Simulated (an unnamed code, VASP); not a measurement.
**TiAl in VASP and in the unnamed code**

INCAR

```
SYSTEM = TiAl
  ALGO = Normal
  EDIFF = 1E-7
  ENCUT = 520
  GGA = CA
  ISIF = 2
  ISMEAR = 0
  LASPH = .TRUE.
  LCHARG = .FALSE.
  LREAL = .FALSE.
  LWAVE = .FALSE.
  NBANDS = 14
  NELM = 80
  PREC = Accurate
  SIGMA = 0.15
```

KPOINTS

```
k-points
0
G
  21 21 12
  0 0 0
```

Contents of POSCAR:

```
TiAl
1.0
    2.7349265319      0.0000000000      0.0000000000
   -1.3674632659      2.3685158541      0.0000000000
    0.0000000000      0.0000000000      4.4642272374
Ti Al
1 1
Direct
    0.0000000000      0.0000000000      0.0000000000
    0.3333333333      0.6666666667      0.5000000000
```

Input for the unnamed code:

```yaml
crystal:
  lattice:
    - [2.7349265319, 0.0, 0.0]
    - [-1.3674632659, 2.3685158541, 0.0]
    - [0.0, 0.0, 4.4642272374]
  atoms:
    - { symbol: Ti, position: [0.0, 0.0, 0.0] }
    - { symbol: Al, position: [0.3333333333, 0.6666666667, 0.5] }
basis:
  ecutwfc: 520.0
kpoints:
  mp_grid: { grid: [21, 21, 12] }
hamiltonian:
  xc: lda
  pseudopotentials: { kind: paw, paw: { folder: soft_1 } }
scf:
  occupations: { method: gaussian, width: 0.15 }
  lower_state_search: "off"
output:
  forces: true
  stress: true
  eigenvalues: true
```

Alike in both runs: task single point; functional LDA; k mesh 21 × 21 × 12; occupations gaussian, width 0.15 eV; no spin polarisation.

```csv
,VASP,unnamed code
version,VASP 6.6.1,unnamed code
potentials or method,"VASP PAW LDA potentials, release 64 (Ti_sv, Al)","scalar-relativistic, plane waves, PAW"
plane-wave cutoff (eV),520,520
valence electrons in the cell,15,15
```

```csv
,VASP,unnamed code,unnamed code less VASP
gap on the k mesh at the Fermi level (eV),none,none,-
pressure (GPa),11.6,11.5,-0.10
"traceless stress, the component that is largest in VASP (GPa)",1.47,1.35,-0.114
```

The unnamed code warns that its potentials were made for another functional, while VASP's fit it. LDA's correlation is that of Perdew and Zunger in VASP and of Perdew and Wang (1992) in the unnamed code. A gap of «none» marks a metal or a gap that the smearing closes.

Cost of the runs:

- unnamed code: 14 s of wall time on 2 threads of an Arm Neoverse N1, started by `dft run input.yaml --threads 2 --pin off --max-ram 4096MiB --backend cpu --events-out ev --progress --plain --runs-dir out`.

Each run was timed once on a shared host, so it is rough. A run may also have computed things that aren't shown. The unnamed code was a development build. These times show the scale of the cost.
